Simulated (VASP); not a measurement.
# MnSn3 (Fm-3m) in VASP: further runs

The runs below take MnSn3 through single point, with PBE, r2SCAN.

Everything below comes from runs of VASP 6.6.1. Logs are shortened: lines on timing, memory, paths and dates and some standing lists are left out, and cuts for length are marked.

**1. The cell of the first run**

It takes space group Fm-3m (No. 225, cubic). Conventional cell: a = 7.044 Å, b = 7.044 Å, c = 7.044 Å, α = 90.00°, β = 90.00°, γ = 90.00°. Within 4.0 Å of Sn (site symmetry -43m) lie 10 Sn at 3.05 to 3.52 Å and 4 Mn at 3.05 Å. Sn (site symmetry m-3m) has 8 Sn at 3.05 Å and 6 Mn at 3.52 Å within 4.0 Å. Mn (site symmetry m-3m) has 14 Sn at 3.05 to 3.52 Å within 4.0 Å.

**2. Single point, PBE**

The input, INCAR:

```
  ALGO = Fast
  EDIFF = 1E-6
  ENCUT = 520
  GGA = PE
  ISIF = 2
  ISMEAR = 0
  LASPH = True
  LCHARG = False
  LREAL = False
  LWAVE = False
  NBANDS = 36
  NELM = 60
  PREC = Accurate
  SIGMA = 0.1
```

The input, KPOINTS:

```
k-points
0
Gamma
  10 10 10
```

The input, POSCAR:

```
MnSn3
1.0
    0.0000000000      3.5220257693      3.5220257693
    3.5220257693      0.0000000000      3.5220257693
    3.5220257693      3.5220257693      0.0000000000
Sn Mn
3 1
Direct
    0.2500000000      0.2500000000      0.2500000000
    0.7500000000      0.7500000000      0.7500000000
    0.5000000000      0.5000000000      0.5000000000
    0.0000000000      0.0000000000      0.0000000000
```

Potentials or basis: VASP PAW PBE potentials, release 64 (Sn_d, Mn_pv).

Started as:

```bash
$ cat potpaw_PBE.64/Sn_d/POTCAR potpaw_PBE.64/Mn_pv/POTCAR > POTCAR
$ mpirun -np 1 vasp_std > vasp.out
```

OUTCAR:

```text
EDIFF = 1E-6
   ENCUT = 520
   GGA = PE
   ISIF = 2
   ISMEAR = 0
   LASPH = True
   LREAL = False
   NELM = 60
   PREC = Accurate

 ion  position               nearest neighbor table
   1  0.250  0.250  0.250-   4 3.05   4 3.05   4 3.05   3 3.05   3 3.05   3 3.05   4 3.05   3 3.05
                             2 3.52   2 3.52   2 3.52   2 3.52   2 3.52   2 3.52
   2  0.750  0.750  0.750-   3 3.05   3 3.05   3 3.05   4 3.05   4 3.05   4 3.05   4 3.05   3 3.05
                             1 3.52   1 3.52   1 3.52   1 3.52   1 3.52   1 3.52
   3  0.500  0.500  0.500-   1 3.05   1 3.05   1 3.05   2 3.05   2 3.05   2 3.05   2 3.05   1 3.05

   4  0.000  0.000  0.000-   2 3.05   2 3.05   2 3.05   1 3.05   1 3.05   1 3.05   2 3.05   1 3.05

  LATTYP: Found a face centered cubic cell.
 ALAT       =     7.0440515386

  Lattice vectors:

 A1 = (   0.0000000000,   3.5220257693,   3.5220257693)
 A2 = (   3.5220257693,   0.0000000000,   3.5220257693)
 A3 = (   3.5220257693,   3.5220257693,   0.0000000000)

Analysis of symmetry for initial positions (statically):
=====================================================================
 Subroutine PRICEL returns:
 Original cell was already a primitive cell.

 Routine SETGRP: Setting up the symmetry group for a
 face centered cubic supercell.

 Subroutine GETGRP returns: Found 48 space group operations
 (whereof 48 operations were pure point group operations)
 out of a pool of 48 trial point group operations.

The static configuration has the point symmetry O_h .

Analysis of symmetry for dynamics (positions and initial velocities):
=====================================================================
 Subroutine PRICEL returns:
 Original cell was already a primitive cell.

 Routine SETGRP: Setting up the symmetry group for a
 face centered cubic supercell.

 Subroutine GETGRP returns: Found 48 space group operations
 (whereof 48 operations were pure point group operations)
 out of a pool of 48 trial point group operations.

The dynamic configuration has the point symmetry O_h .

 Subroutine INISYM returns: Found 48 space group operations
 (whereof 48 operations are pure point group operations),
 and found     1 'primitive' translations

----------------------------------------------------------------------------------------

                                     Primitive cell

  volume of cell :      87.3791

  direct lattice vectors                    reciprocal lattice vectors
     0.000000000  3.522025769  3.522025769    -0.141963754  0.141963754  0.141963754
     3.522025769  0.000000000  3.522025769     0.141963754 -0.141963754  0.141963754
     3.522025769  3.522025769  0.000000000     0.141963754  0.141963754 -0.141963754

  length of vectors
     4.980896610  4.980896610  4.980896610     0.245888435  0.245888435  0.245888435

  position of ions in fractional coordinates (direct lattice)
     0.250000000  0.250000000  0.250000000
     0.750000000  0.750000000  0.750000000
     0.500000000  0.500000000  0.500000000
     0.000000000  0.000000000  0.000000000

  ion indices of the primitive-cell ions
   primitive index   ion index
                 1           1
                 2           2
                 3           3
                 4           4

----------------------------------------------------------------------------------------

 KPOINTS: k-points

Automatic generation of k-mesh.
 Grid dimensions read from file:
 generate k-points for:   10   10   10

 Generating k-lattice:

  Cartesian coordinates                     Fractional coordinates (reciprocal lattice)
    -0.014196375  0.014196375  0.014196375     0.100000000  0.000000000  0.000000000
     0.014196375 -0.014196375  0.014196375     0.000000000  0.100000000  0.000000000
     0.014196375  0.014196375 -0.014196375     0.000000000  0.000000000  0.100000000

  Length of vectors
     0.024588843  0.024588843  0.024588843

  Shift w.r.t. Gamma in fractional coordinates (k-lattice)
     0.000000000  0.000000000  0.000000000

 Subroutine IBZKPT returns following result:
[... 51 lines left out ...]
  band No.  band energies     occupation
      1     -38.4228      2.00000
      2     -38.4228      2.00000
      3     -38.4228      2.00000
      4     -12.6582      2.00000
      5     -12.6582      2.00000
      6     -12.6582      2.00000
[... 28 lines left out ...]
     35      10.8504      0.00000
     36      13.4839      0.00000

 k-point     2 :       0.1000    0.0000    0.0000
  band No.  band energies     occupation
      1     -38.4228      2.00000
      2     -38.4228      2.00000
      3     -38.4228      2.00000
      4     -12.6606      2.00000
      5     -12.6606      2.00000
      6     -12.6588      2.00000
[... 28 lines left out ...]
     35      11.3618      0.00000
     36      14.0803      0.00000

 k-point     3 :       0.2000    0.0000    0.0000
  band No.  band energies     occupation
      1     -38.4228      2.00000
      2     -38.4228      2.00000
      3     -38.4228      2.00000
      4     -12.6671      2.00000
      5     -12.6671      2.00000
      6     -12.6592      2.00000
[... 28 lines left out ...]
     35      12.2850      0.00000
     36      15.4677      0.00000

 k-point     4 :       0.3000    0.0000    0.0000
  band No.  band energies     occupation
      1     -38.4228      2.00000
      2     -38.4228      2.00000
      3     -38.4228      2.00000
      4     -12.6748      2.00000
      5     -12.6748      2.00000
      6     -12.6571      2.00000
[... 28 lines left out ...]
     35      13.8785      0.00000
     36      16.4017      0.00000

 k-point     5 :       0.4000    0.0000    0.0000
  band No.  band energies     occupation
      1     -38.4229      2.00000
      2     -38.4228      2.00000
      3     -38.4228      2.00000
      4     -12.6810      2.00000
      5     -12.6810      2.00000
      6     -12.6529      2.00000
[... 655 lines left out ...]
 k-point    22 :      -0.2000    0.2000    0.0000
  band No.  band energies     occupation
      1     -38.4228      2.00000
      2     -38.4228      2.00000
      3     -38.4228      2.00000
      4     -12.6773      2.00000
      5     -12.6739      2.00000
      6     -12.6588      2.00000
[... 28 lines left out ...]
     35      14.4682      0.00000
     36      15.0381      0.00000

 k-point    23 :       0.3000    0.3000    0.0000
  band No.  band energies     occupation
      1     -38.4228      2.00000
      2     -38.4228      2.00000
      3     -38.4228      2.00000
      4     -12.6841      2.00000
      5     -12.6841      2.00000
      6     -12.6421      2.00000
[... 28 lines left out ...]
     35      14.3551      0.00000
     36      15.3740      0.00000

 k-point    24 :       0.4000    0.3000    0.0000
  band No.  band energies     occupation
      1     -38.4229      2.00000
      2     -38.4228      2.00000
      3     -38.4228      2.00000
      4     -12.6878      2.00000
      5     -12.6861      2.00000
      6     -12.6421      2.00000
[... 28 lines left out ...]
     35      14.8462      0.00000
     36      15.4137      0.00000

 [... further k-points ...]
[... 5 lines left out ...]
  --------------------------------------------------------------------------------------
  -------------------------------------------------------------------------------------
  Total       -0.0206701     -0.0206701     -0.0206701     -0.0000000      0.0000000      0.0000000
  in kB       -0.3790052     -0.3790052     -0.3790052     -0.0000000      0.0000000      0.0000000
  external PRESSURE =      -0.3790052 kB  Pullay stress =       0.0000000 kB

 VOLUME and BASIS-vectors are now :
 -----------------------------------------------------------------------------
  energy-cutoff  :      520.00
  volume of cell :       87.38
      direct lattice vectors                 reciprocal lattice vectors
     0.000000000  3.522025769  3.522025769    -0.141963754  0.141963754  0.141963754
     3.522025769  0.000000000  3.522025769     0.141963754 -0.141963754  0.141963754
     3.522025769  3.522025769  0.000000000     0.141963754  0.141963754 -0.141963754

 POSITION                                       TOTAL-FORCE (eV/Angst)
 -----------------------------------------------------------------------------------
      1.76101      1.76101      1.76101        -0.000000     -0.000000     -0.000000
      5.28304      5.28304      5.28304         0.000000      0.000000      0.000000
      3.52203      3.52203      3.52203         0.000000      0.000000      0.000000
      0.00000      0.00000      0.00000         0.000000      0.000000      0.000000
 -----------------------------------------------------------------------------------
    total drift:                               -0.000000      0.000000      0.000000

  FREE ENERGIE OF THE ION-ELECTRON SYSTEM (eV)
  ---------------------------------------------------
  free  energy   TOTEN  =       -17.7718361072 eV

  energy  without entropy=      -17.7285718162  energy(sigma->0) =      -17.75020396
```

Run time: 4.1 min. Hardware: 1 thread of Intel Xeon Platinum 8375C at 2.90GHz (Ice Lake), shared host; peak memory 0.31 GiB.

Results:

```
Free energy            : -17.7718 eV
Pressure               : 0.0 GPa
Band gap on the k mesh : zero (an odd number of electrons rules out a gap without spin polarisation)
```

Levels at points of the mesh, in eV from the Fermi level:
| k point | band 24 | band 25 | band 26 | band 27 | band 28 | band 29 | band 30 | band 31 |
| --- | --- | --- | --- | --- | --- | --- | --- | --- |
| (0.00, 0.00, 0.00) | -2.32 | -0.86 | -0.86 | -0.86 | -0.37 | -0.37 | 1.58 | 1.58 |
| (0.50, 0.00, 0.00) | -1.57 | -0.86 | -0.86 | -0.38 | -0.38 | 0.86 | 0.86 | 0.86 |
| (0.50, 0.50, 0.00) | -2.42 | -0.42 | -0.42 | -0.21 | 0.14 | 0.56 | 4.22 | 4.34 |

Caveat: spin-orbit coupling is left out, which moves the levels of the heavy elements; the run has no spin polarisation. Spin polarisation is off, so any magnetic state and its effect on volume and gap are missing.

**3. Single point, PBE**

This run uses another cell than the first one, of 24.68 Å³/atom.

The input, INCAR:

```
ALGO     = Fast           # electronic algorithm
EDIFF    = 1E-6           # SCF threshold, eV
ENCUT    = 520            # plane-wave cutoff, eV
GGA      = PE             # functional
ISIF     = 2              # what is computed and relaxed
ISMEAR   = 0              # smearing method
LASPH    = T              # aspherical terms in the spheres
LCHARG   = F              # write CHGCAR
LREAL    = F              # projectors in reciprocal space
LWAVE    = F              # write WAVECAR
NBANDS   = 36             # bands
NELM     = 80             # most SCF steps
PREC     = Accurate       # precision mode
SIGMA    = 0.1            # smearing width, eV
```

KPOINTS is that of step 2.

The input, POSCAR:

```
MnSn3
1.0
    0.0000000000      3.6684432068      3.6684432068
    3.6684432068      0.0000000000      3.6684432068
    3.6684432068      3.6684432068      0.0000000000
Sn Mn
3 1
Direct
    0.2500000000      0.2500000000      0.2500000000
    0.7500000000      0.7500000000      0.7500000000
    0.5000000000      0.5000000000      0.5000000000
    0.0000000000      0.0000000000      0.0000000000
```

Potentials or basis: VASP PAW PBE potentials, release 64 (Sn_d, Mn_pv).

Started as:

```bash
$ cat potpaw_PBE.64/Sn_d/POTCAR potpaw_PBE.64/Mn_pv/POTCAR > POTCAR
$ mpirun -np 1 vasp_std > vasp.out
```

Run time: 4.2 min. Hardware: 1 thread of Intel Xeon Platinum 8375C at 2.90GHz (Ice Lake), shared host; peak memory 0.33 GiB.

The run converged. Its results:

* Free energy: -17.5187 eV
* Pressure: -6.5 GPa
* Band gap on the k mesh: zero (an odd number of electrons rules out a gap without spin polarisation)

Levels at points of the mesh, in eV from the Fermi level:
```csv
k point,band 23,band 24,band 25,band 26,band 27,band 28,band 29,band 30,band 31,band 32
"(0.00, 0.00, 0.00)",-1.97,-1.97,-0.71,-0.71,-0.71,-0.28,-0.28,1.37,1.37,1.37
"(0.50, 0.00, 0.00)",-2.55,-1.54,-0.68,-0.68,-0.30,-0.30,0.59,0.72,0.72,2.91
"(0.50, 0.50, 0.00)",-3.71,-2.31,-0.35,-0.35,-0.15,0.08,0.41,3.46,3.84,3.84
```

Caveat: the cell stands under tension; spin-orbit coupling is left out, which moves the levels of the heavy elements; the run has no spin polarisation.

**4. Single point, PBE, collinear spin, ferromagnetic start**

This run uses another cell than the first one, of 24.44 Å³/atom.

The input, INCAR:

```
SYSTEM = MnSn3
ALGO     = Normal         ! electronic algorithm
EDIFF    = 1E-6           ! SCF threshold, eV
ENCUT    = 520            ! plane-wave cutoff, eV
GGA      = PE             ! functional
ISIF     = 2              ! what is computed and relaxed
ISMEAR   = 0              ! smearing method
ISPIN    = 2              ! spin polarisation
LASPH    = .TRUE.         ! aspherical terms in the spheres
LCHARG   = .TRUE.         ! write CHGCAR
LELF     = .TRUE.         ! ELF
LMAXMIX  = 4              ! l up to which the mixer works
LORBIT   = 11             ! projections on sites
LREAL    = .FALSE.        ! projectors in reciprocal space
LVHAR    = .TRUE.       
LWAVE    = .FALSE.        ! write WAVECAR
MAGMOM   = 0 0 0 3.63     ! initial moments
NBANDS   = 40             ! bands
NELM     = 150            ! most SCF steps
PREC     = Accurate       ! precision mode
SIGMA    = 0.1            ! smearing width, eV
```

The input, KPOINTS:

```
k-points
0
G
  6 6 6
  0 0 0
```

The input, POSCAR:

```
MnSn3
1.0
    0.0000000000      3.6564224607      3.6564224607
    3.6564224607      0.0000000000      3.6564224607
    3.6564224607      3.6564224607      0.0000000000
Sn Mn
3 1
Direct
    0.2500000000      0.2500000000      0.2500000000
    0.7500000000      0.7500000000      0.7500000000
    0.5000000000      0.5000000000      0.5000000000
    0.0000000000      0.0000000000      0.0000000000
```

Started as:

```bash
$ cat potpaw_PBE.64/Sn_d/POTCAR potpaw_PBE.64/Mn_pv/POTCAR > POTCAR
$ mpirun -np 1 vasp_std > vasp.out
```

Wall time 3.1 min (1 thread of Intel Xeon Platinum 8375C at 2.90GHz (Ice Lake), shared host); peak memory 0.33 GiB.

The run converged. Its results:

```
Free energy                                           : -19.1963 eV
Pressure                                              : 0.2 GPa
Net moment                                            : 3.81 μB per cell
Site moments                                          : Sn -0.09, -0.00 (each value once); Mn +3.88 μB
Valence electrons inside the program's atomic spheres : Sn 12.20, 12.21 (each value once); Mn 11.34
```

Levels at points of the mesh, in eV from the Fermi level:
Spin up:
| k point | band 25 | band 26 | band 27 | band 28 | band 29 | band 30 | band 31 | band 32 | band 33 | band 34 |
| --- | --- | --- | --- | --- | --- | --- | --- | --- | --- | --- |
| (0.00, 0.00, 0.00) | -2.94 | -2.94 | -1.10 | -1.10 | -1.10 | -0.22 | -0.22 | -0.22 | 1.14 | 1.14 |
| (0.50, 0.00, 0.00) | -2.87 | -2.87 | -1.30 | -1.28 | -1.28 | -1.24 | -1.24 | 2.48 | 3.03 | 4.29 |
| (0.50, 0.50, 0.00) | -2.88 | -2.83 | -2.83 | -2.63 | -2.16 | 3.15 | 3.35 | 3.35 | 4.12 | 4.12 |
Spin down:
```csv
k point,band 23,band 24,band 25,band 26,band 27,band 28,band 29,band 30
"(0.00, 0.00, 0.00)",-2.27,-2.27,-1.10,-1.10,-1.10,0.49,0.49,1.37
"(0.50, 0.00, 0.00)",-2.89,-1.83,-1.21,-1.21,0.28,0.28,1.24,1.57
"(0.50, 0.50, 0.00)",-4.23,-2.70,0.15,0.15,0.74,1.03,1.16,3.15
```

Caveat: spin-orbit coupling is left out, which moves the levels of the heavy elements.

**5. Single point, r2SCAN**

This run uses another cell than the first one, of 24.68 Å³/atom.

The input, POSCAR:

```
MnSn3
1.0
    0.0000000000      3.6684432068      3.6684432068
    3.6684432068      0.0000000000      3.6684432068
    3.6684432068      3.6684432068      0.0000000000
Sn Mn
3 1
Direct
    0.2500000000      0.2500000000      0.2500000000
    0.7500000000      0.7500000000      0.7500000000
    0.5000000000      0.5000000000      0.5000000000
    0.0000000000      0.0000000000      0.0000000000
```

The input, INCAR.step1:

```
SYSTEM = MnSn3
ALGO = Normal
EDIFF = 1E-4
ENCUT = 520
GGA = PE
ISMEAR = 0
LASPH = .TRUE.
LCHARG = .FALSE.
LREAL = .FALSE.
LWAVE = .TRUE.
NBANDS = 36
NELM = 80
PREC = Accurate
SIGMA = 0.1
```

The input, INCAR.step2:

```
SYSTEM = MnSn3
ALGO = Normal
EDIFF = 1E-6
ENCUT = 520
ISIF = 2
ISMEAR = 0
ISTART = 1
LASPH = .TRUE.
LCHARG = .TRUE.
LELF = .TRUE.
LMIXTAU = .TRUE.
LREAL = .FALSE.
LVHAR = .TRUE.
LWAVE = .FALSE.
METAGGA = R2SCAN
NBANDS = 36
NELM = 80
PREC = Accurate
SIGMA = 0.1
```

The input, KPOINTS:

```
k-points
0
G
  10 10 10
  0 0 0
```

Started as:

```bash
$ cat potpaw_PBE.64/Sn_d/POTCAR potpaw_PBE.64/Mn_pv/POTCAR > POTCAR
$ cp INCAR.step1 INCAR
$ mpirun -np 1 vasp_std > vasp.out
$ cp INCAR.step2 INCAR
$ mpirun -np 1 vasp_std > vasp.out
```

Run time: 21 min. Hardware: 1 thread of Intel Xeon Platinum 8375C at 2.90GHz (Ice Lake), shared host; peak memory 0.34 GiB.

Results (log left out):

```yaml
Free_energy: -84.6642 eV
Pressure: -8.3 GPa
Band_gap_on_the_k_mesh: zero (an odd number of electrons rules out a gap without spin polarisation)
```

Levels at points of the mesh, in eV from the Fermi level:
```csv
k point,band 23,band 24,band 25,band 26,band 27,band 28,band 29,band 30,band 31,band 32
"(0.00, 0.00, 0.00)",-2.16,-2.16,-0.81,-0.81,-0.81,-0.25,-0.25,1.37,1.37,1.37
"(0.50, 0.00, 0.00)",-2.75,-1.62,-0.81,-0.81,-0.35,-0.35,0.60,0.74,0.74,3.10
"(0.50, 0.50, 0.00)",-4.01,-2.43,-0.44,-0.44,-0.11,0.13,0.38,3.74,3.99,3.99
```

Caveat: the cell stands under tension; the PAW data sets were made with another functional, which shifts forces and pressure a little; spin-orbit coupling is left out, which moves the levels of the heavy elements; the run has no spin polarisation.

**6. Summary**

```csv
level,spin,cell,k mesh,gap on the mesh (eV),pressure (GPa)
PBE,off,"a = 4.981 Å, angles 60.0°, 4 atoms",10 × 10 × 10,none,0.0
PBE,off,"a = 5.188 Å, angles 60.0°, 4 atoms",10 × 10 × 10,none,-6.5
PBE,"collinear, ferromagnetic start","a = 5.171 Å, angles 60.0°, 4 atoms",6 × 6 × 6,none,0.2
r2SCAN,off,"a = 5.188 Å, angles 60.0°, 4 atoms",10 × 10 × 10,none,-8.3
```

Alike in all rows: task single point; potentials or basis VASP PAW PBE potentials, release 64 (Sn_d, Mn_pv); cutoff (eV) 520; smearing gaussian 0.1 eV.

Caveats: spin-orbit coupling is left out, which moves the levels of the heavy elements; the cell stands under tension (at least some runs); the PAW data sets were made with another functional, which shifts forces and pressure a little (at least some runs).

Total energies depend on the potentials used, so only differences within one code and one set of settings carry meaning.
